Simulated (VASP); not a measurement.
# EuSe2 in VASP: single point with PBEsol

Aim: the single point of EuSe2 with PBEsol.

Everything below comes from runs of VASP 6.6.1. Logs are shortened: lines on timing, memory, paths and dates and some standing lists are left out, and cuts for length are marked.

## (1) The cell of the first run

The typed cell holds 3 atoms: a = 4.847 Å, b = 4.847 Å, c = 4.847 Å, α = 60.00°, β = 60.00°, γ = 60.00°.

## (2) Single point, PBEsol, collinear spin, ferromagnetic start

Input file INCAR:

```
ALGO = Normal
EDIFF = 1E-6
ENCUT = 520
GGA = PS
ISIF = 2
ISMEAR = 0
ISPIN = 2
LASPH = T
LCHARG = F
LMAXMIX = 6
LORBIT = 11
LREAL = F
LWAVE = F
MAGMOM = 7.06 0 0
NBANDS = 26
NELM = 150
PREC = Accurate
SIGMA = 0.05
```

Input file KPOINTS:

```
k-points
0
Gamma
  8 8 8
```

Input file POSCAR:

```
EuSe2
1.0
    2.4235788291      1.3992538894      3.9572776363
   -2.4235788291      1.3992538894      3.9572776363
    0.0000000000     -2.7985077788      3.9572776363
Eu Se
1 2
Direct
    0.0000000000      0.0000000000      0.0000000000
    0.2499832068      0.2499832068      0.2499832068
    0.7500167932      0.7500167932      0.7500167932
```

Potentials or basis: VASP PAW PBE potentials, release 64 (Eu, Se).

Launch:

```console
$ cat potpaw_PBE.64/Eu/POTCAR potpaw_PBE.64/Se/POTCAR > POTCAR
$ mpirun -np 1 vasp_std > vasp.out
```

OUTCAR:

```text
EDIFF = 1E-6
   ENCUT = 520
   GGA = PS
   ISIF = 2
   ISMEAR = 0
   ISPIN = 2
   LASPH = T
   LORBIT = 11
   LREAL = F
   NELM = 150
   PREC = Accurate

 ion  position               nearest neighbor table
   1  0.000  0.000  0.000-   2 2.97   3 2.97   3 2.97   3 2.97   2 2.97   2 2.97   3 2.97   2 2.97

   2  0.250  0.250  0.250-   1 2.97   1 2.97   1 2.97   1 2.97
   3  0.750  0.750  0.750-   1 2.97   1 2.97   1 2.97   1 2.97

  LATTYP: Found a trigonal (rhomboedric) cell.
 ALAT       =     4.8468228850
 COS(alpha) =     0.4999309270

  Lattice vectors:

 A1 = (   2.4235788291,   1.3992538894,   3.9572776363)
 A2 = (  -2.4235788291,   1.3992538894,   3.9572776363)
 A3 = (   0.0000000000,  -2.7985077788,   3.9572776363)

Analysis of symmetry for initial positions (statically):
=====================================================================
 Subroutine PRICEL returns:
 Original cell was already a primitive cell.

 Routine SETGRP: Setting up the symmetry group for a
 trigonal (rhombohedral) supercell.

 Subroutine GETGRP returns: Found 12 space group operations
 (whereof 12 operations were pure point group operations)
 out of a pool of 12 trial point group operations.

The static configuration has the point symmetry D_3d.

Analysis of symmetry for dynamics (positions and initial velocities):
=====================================================================
 Subroutine PRICEL returns:
 Original cell was already a primitive cell.

 Routine SETGRP: Setting up the symmetry group for a
 trigonal (rhombohedral) supercell.

 Subroutine GETGRP returns: Found 12 space group operations
 (whereof 12 operations were pure point group operations)
 out of a pool of 12 trial point group operations.

The dynamic configuration has the point symmetry D_3d.

Analysis of structural, dynamic, and magnetic symmetry:
=====================================================================
 Subroutine PRICEL returns:
 Original cell was already a primitive cell.

 Routine SETGRP: Setting up the symmetry group for a
 trigonal (rhombohedral) supercell.

 Subroutine GETGRP returns: Found 12 space group operations
 (whereof 12 operations were pure point group operations)
 out of a pool of 12 trial point group operations.

The overall configuration has the point symmetry D_3d.

 Subroutine INISYM returns: Found 12 space group operations
 (whereof 12 operations are pure point group operations),
 and found     1 'primitive' translations

----------------------------------------------------------------------------------------

                                     Primitive cell

  volume of cell :      80.5196

  direct lattice vectors                    reciprocal lattice vectors
     2.423578829  1.399253889  3.957277636     0.206306473  0.119111098  0.084232991
    -2.423578829  1.399253889  3.957277636    -0.206306473  0.119111098  0.084232991
     0.000000000 -2.798507779  3.957277636     0.000000000 -0.238222195  0.084232991

  length of vectors
     4.846822885  4.846822885  4.846822885     0.252675704  0.252675704  0.252675704

  position of ions in fractional coordinates (direct lattice)
     0.000000000  0.000000000  0.000000000
     0.249983207  0.249983207  0.249983207
     0.750016793  0.750016793  0.750016793

  ion indices of the primitive-cell ions
   primitive index   ion index
                 1           1
                 2           2
                 3           3

----------------------------------------------------------------------------------------

 KPOINTS: k-points

Automatic generation of k-mesh.
 Grid dimensions read from file:
 generate k-points for:    8    8    8

 Generating k-lattice:

  Cartesian coordinates                     Fractional coordinates (reciprocal lattice)
     0.025788309  0.014888887  0.010529124     0.125000000  0.000000000  0.000000000
    -0.025788309  0.014888887  0.010529124     0.000000000  0.125000000  0.000000000
     0.000000000 -0.029777774  0.010529124     0.000000000  0.000000000  0.125000000

  Length of vectors
     0.031584463  0.031584463  0.031584463

  Shift w.r.t. Gamma in fractional coordinates (k-lattice)
     0.000000000  0.000000000  0.000000000

 Subroutine IBZKPT returns following result:
 ===========================================

 Found     65 irreducible k-points:

 Following reciprocal coordinates:
            Coordinates               Weight
  0.000000  0.000000  0.000000      1.000000
  0.125000  0.000000  0.000000      6.000000
  0.250000  0.000000  0.000000      6.000000
  0.375000  0.000000  0.000000      6.000000
  0.500000  0.000000  0.000000      3.000000
  0.125000  0.125000  0.000000      6.000000
[... 16 lines left out ...]
  0.250000  0.125000  0.125000      6.000000
  0.375000  0.125000  0.125000      6.000000
 [... further k-points ...]
   k-points           NKPTS =     65   k-points in BZ     NKDIM =     65   number of bands    NBANDS=     26
   number of dos      NEDOS =    301   number of ions     NIONS =      3
   total plane-waves  NPLWV =  46656
   dimension x,y,z NGX =    36 NGY =   36 NGZ =   36
   dimension x,y,z NGXF=    72 NGYF=   72 NGZF=   72
   ions per type =               1   2
   NGX,Y,Z   is equivalent  to a cutoff of  12.35, 12.35, 12.35 a.u.
   NGXF,Y,Z  is equivalent  to a cutoff of  24.70, 24.70, 24.70 a.u.
 SYSTEM =  unknown system
   PREC   = accura    normal or accurate (medium, high low for compatibility)
   ISTART =      0    job   : 0-new  1-cont  2-samecut
   ICHARG =      2    charge: 1-file 2-atom 10-const
   ISPIN  =      2    spin polarized calculation?
   LNONCOLLINEAR =      F non collinear calculations
   LSORBIT =      F    spin-orbit coupling
   LASPH  =      T    aspherical Exc in radial PAW
   ENCUT  =  520.0 eV  38.22 Ry    6.18 a.u.   9.01  9.01  9.01*2*pi/ulx,y,z
   NELM   =    150;   NELMIN=  2; NELMDL= -5     # of ELM steps
   EDIFF  = 0.1E-05   stopping-criterion for ELM
   LREAL  =      F    real-space projection
   EDIFFG = 0.1E-04   stopping-criterion for IOM
   NSW    =      0    number of steps for IOM
   IBRION =     -1    ionic relax: 0-MD 1-quasi-New 2-CG
   NFREE  =      0    steps in history (QN), initial steepest desc. (CG)
   ISIF   =      2    stress and relaxation
   ISYM   =      2    0-nonsym 1-usesym 2-fastsym
   POTIM  = 0.5000    time-step for ionic-motion
   TEBEG  =    0.0;   TEEND  =   0.0 temperature during run
   PSTRESS=    0.0 pullay stress
   NELECT =      29.0000    total number of electrons
   NUPDOWN=      -1.0000    fix difference up-down
   EMIN   =  10.00;   EMAX   =-10.00  energy-range for DOS
   EFERMI =   0.00;   METHOD = LEGACY
   ISMEAR =     0;   SIGMA  =   0.05  broadening in eV -4-tet -1-fermi 0-gaus
   EFERMI_NEDOS =   21; number of points for ismear=-14 and -15
   IALGO  =     38    algorithm
   IMIX   =      4    mixing-type and parameters
     AMIX     =   0.40;   BMIX     =  1.00
     AMIX_MAG =   1.60;   BMIX_MAG =  1.00
  volume/ion in A,a.u.               =      26.84       181.12
  Fermi-wavevector in a.u.,A,eV,Ry     =   1.164770  2.201097 18.458891  1.356690
  Thomas-Fermi vector in A             =   2.301304
   LORBIT       =     11    0 simple, 1 ext, 2 COOP (PROOUT), +10 PAW based schemes
   GGA     = PS    functional components
   LHFCALC =     F    Hartree Fock is set to
   AEXX    =    0.0000 exact exchange contribution
   IVDW    =     0    specifies the selected vdW correction
   LEPSILON=     F    determine dielectric tensor
   LRPA    =     F    only Hartree local field effects (RPA)
 spin polarized calculation
 Gauss-broadening in eV      SIGMA  =   0.05
  energy-cutoff  :      520.00
  volume of cell :       80.52
 maximum number of plane-waves:      2200
   NGX = 17   NGY = 17   NGZ = 17

 number of electron      29.0000000 magnetization       6.2745677

 Free energy of the ion-electron system (eV)
  ---------------------------------------------------
  ext. energy  EPLUGINS =         0.00000000
  ---------------------------------------------------
  free energy    TOTEN  =       -22.86513735 eV

  energy without entropy =      -22.85787028  energy(sigma->0) =      -22.86150381

 E-fermi :   2.3658     XC(G=0):  -9.7018

 val. band max:        2.3628368287   @ k =   0.3750   0.3750   0.0000
 cond. band min:       2.3697441885   @ k =   0.3750   0.3750   0.2500
 fundamental gap:      0.0069073598
 Fermi energy:         2.3658478600

 spin component 1

 k-point     1 :       0.0000    0.0000    0.0000
  band No.  band energies     occupation
      1     -38.4990      1.00000
      2     -17.1345      1.00000
      3     -17.1343      1.00000
      4     -17.1343      1.00000
      5     -10.4854      1.00000
      6      -8.4306      1.00000
[... 18 lines left out ...]
     25       8.9455      0.00000
     26      10.1612      0.00000

 k-point     2 :       0.1250    0.0000    0.0000
  band No.  band energies     occupation
      1     -38.4987      1.00000
      2     -17.1559      1.00000
      3     -17.1366      1.00000
      4     -17.1364      1.00000
      5     -10.3760      1.00000
      6      -8.5339      1.00000
[... 18 lines left out ...]
     25       8.8090      0.00000
     26      10.4075      0.00000

 k-point     3 :       0.2500    0.0000    0.0000
  band No.  band energies     occupation
      1     -38.4978      1.00000
      2     -17.2067      1.00000
      3     -17.1419      1.00000
      4     -17.1417      1.00000
      5     -10.0956      1.00000
      6      -8.7740      1.00000
[... 572 lines left out ...]
 k-point    23 :       0.2500    0.1250    0.1250
  band No.  band energies     occupation
      1     -38.4982      1.00000
      2     -17.1821      1.00000
      3     -17.1465      1.00000
      4     -17.1380      1.00000
      5     -10.2086      1.00000
      6      -8.6784      1.00000
[... 18 lines left out ...]
     25       9.5421      0.00000
     26       9.7954      0.00000

 k-point    24 :       0.3750    0.1250    0.1250
  band No.  band energies     occupation
      1     -38.4973      1.00000
      2     -17.2247      1.00000
      3     -17.1589      1.00000
      4     -17.1433      1.00000
      5      -9.9106      1.00000
      6      -8.9086      1.00000
[... 18 lines left out ...]
     25       9.7087      0.00000
     26      10.7287      0.00000

 [... further k-points ...]

 spin component 2

 k-point     1 :       0.0000    0.0000    0.0000
  band No.  band energies     occupation
      1     -35.6002      1.00000
      2     -15.0556      1.00000
      3     -15.0553      1.00000
      4     -15.0553      1.00000
      5     -10.5415      1.00000
      6      -8.5339      1.00000
[... 18 lines left out ...]
     25       9.2481      0.00000
     26      11.0293      0.00000

 k-point     2 :       0.1250    0.0000    0.0000
  band No.  band energies     occupation
      1     -35.5997      1.00000
      2     -15.0955      1.00000
      3     -15.0589      1.00000
      4     -15.0586      1.00000
      5     -10.4153      1.00000
      6      -8.6339      1.00000
[... 18 lines left out ...]
     25       9.2053      0.00000
     26      11.1668      0.00000

 k-point     3 :       0.2500    0.0000    0.0000
  band No.  band energies     occupation
      1     -35.5984      1.00000
      2     -15.1862      1.00000
      3     -15.0668      1.00000
      4     -15.0665      1.00000
      5     -10.1079      1.00000
      6      -8.8553      1.00000
[... 572 lines left out ...]
 k-point    23 :       0.2500    0.1250    0.1250
  band No.  band energies     occupation
      1     -35.5989      1.00000
      2     -15.1434      1.00000
      3     -15.0750      1.00000
      4     -15.0610      1.00000
      5     -10.2263      1.00000
      6      -8.7720      1.00000
[... 18 lines left out ...]
     25       9.8227      0.00000
     26      10.6238      0.00000

 k-point    24 :       0.3750    0.1250    0.1250
  band No.  band energies     occupation
      1     -35.5976      1.00000
      2     -15.2176      1.00000
      3     -15.0962      1.00000
      4     -15.0689      1.00000
      5      -9.9099      1.00000
      6      -8.9769      1.00000
[... 18 lines left out ...]
     25      10.0961      0.00000
     26      11.0772      0.00000

 [... further k-points ...]
[... 5 lines left out ...]
  --------------------------------------------------------------------------------------
  -------------------------------------------------------------------------------------
  Total        0.0200767      0.0200767      0.0232153      0.0000000      0.0000000      0.0000000
  in kB        0.3994861      0.3994861      0.4619387      0.0000000      0.0000000      0.0000000
  external PRESSURE =       0.4203037 kB  Pullay stress =       0.0000000 kB

 VOLUME and BASIS-vectors are now :
 -----------------------------------------------------------------------------
  energy-cutoff  :      520.00
  volume of cell :       80.52
      direct lattice vectors                 reciprocal lattice vectors
     2.423578829  1.399253889  3.957277636     0.206306473  0.119111098  0.084232991
    -2.423578829  1.399253889  3.957277636    -0.206306473  0.119111098  0.084232991
     0.000000000 -2.798507779  3.957277636     0.000000000 -0.238222195  0.084232991

 POSITION                                       TOTAL-FORCE (eV/Angst)
 -----------------------------------------------------------------------------------
      0.00000      0.00000      0.00000         0.000000      0.000000      0.000000
      0.00000      0.00000      2.96776        -0.000000      0.000000      0.001543
      0.00000      0.00000      8.90407        -0.000000     -0.000000     -0.001543
 -----------------------------------------------------------------------------------
    total drift:                               -0.000000      0.000000     -0.000000

  FREE ENERGIE OF THE ION-ELECTRON SYSTEM (eV)
  ---------------------------------------------------
  free  energy   TOTEN  =       -22.8651373502 eV

  energy  without entropy=      -22.8578702760  energy(sigma->0) =      -22.86150381

 total charge

# of ion       s       p       d       f       tot
--------------------------------------------------
    1        2.039   5.708   0.451   6.414  14.612
    2        1.473   2.319   0.019   0.000   3.810
    3        1.473   2.319   0.019   0.000   3.810
--------------------------------------------------
tot          4.984  10.346   0.488   6.414  22.232

 magnetization (x)

# of ion       s       p       d       f       tot
--------------------------------------------------
    1       -0.007  -0.097   0.064   6.334   6.293
    2       -0.006  -0.085   0.002   0.000  -0.089
    3       -0.006  -0.085   0.002   0.000  -0.089
--------------------------------------------------
tot         -0.019  -0.267   0.067   6.334   6.115
```

It took 7.4 min on 1 thread of Intel Xeon Platinum 8259CL at 2.50GHz (Skylake/Cascade Lake), shared host; peak memory 0.41 GiB.

Results:

| Quantity | Value |
| --- | --- |
| Free energy | -22.8651 eV |
| Pressure | 0.0 GPa |
| Net moment | 6.27 μB per cell |
| Site moments | Eu +6.29; Se -0.09 μB |
| Valence electrons inside the program's atomic spheres | Eu 14.61; Se 3.81 |

Levels at points of the mesh, in eV from the Fermi level:
Spin up:
| k point | band 15 | band 16 | band 17 | band 18 | band 19 | band 20 | band 21 | band 22 |
| --- | --- | --- | --- | --- | --- | --- | --- | --- |
| (0.00, 0.00, 0.00) | -0.43 | -0.25 | 0.73 | 0.73 | 0.73 | 2.79 | 2.79 | 4.58 |
| (0.50, 0.00, 0.00) | -0.41 | -0.39 | -0.09 | -0.09 | -0.07 | 3.46 | 3.46 | 4.91 |
| (0.50, 0.50, 0.00) | -0.32 | -0.32 | -0.23 | -0.22 | 1.54 | 2.46 | 4.21 | 4.80 |
| (0.50, 0.50, 0.50) | -0.41 | -0.39 | -0.09 | -0.09 | -0.07 | 3.46 | 3.46 | 4.91 |
Spin down:
```
           k point  band 8  band 9  band 10  band 11  band 12  band 13  band 14  band 15
(0.00, 0.00, 0.00)   -3.23   -3.23     0.16     0.16     0.16     3.32     3.32     4.13
(0.50, 0.00, 0.00)   -2.43   -1.93    -1.70    -1.20    -1.20     3.85     4.12     4.12
(0.50, 0.50, 0.00)   -2.59   -2.59    -0.15    -0.15     0.84     2.88     3.98     4.13
(0.50, 0.50, 0.50)   -2.43   -1.94    -1.70    -1.20    -1.20     3.85     4.12     4.12
```

Caveat: the PAW data sets were made with another functional, which shifts forces and pressure a little; spin-orbit coupling is left out, which moves the levels of the heavy elements; a cell with one magnetic atom can't hold antiferromagnetic order, which such compounds often take; without U or exact exchange the f levels are misplaced, which can close gaps and shift moments and volumes. With open d or f shells a metallic result of PBEsol can be an artefact of self-interaction; +U or a hybrid may open a gap.
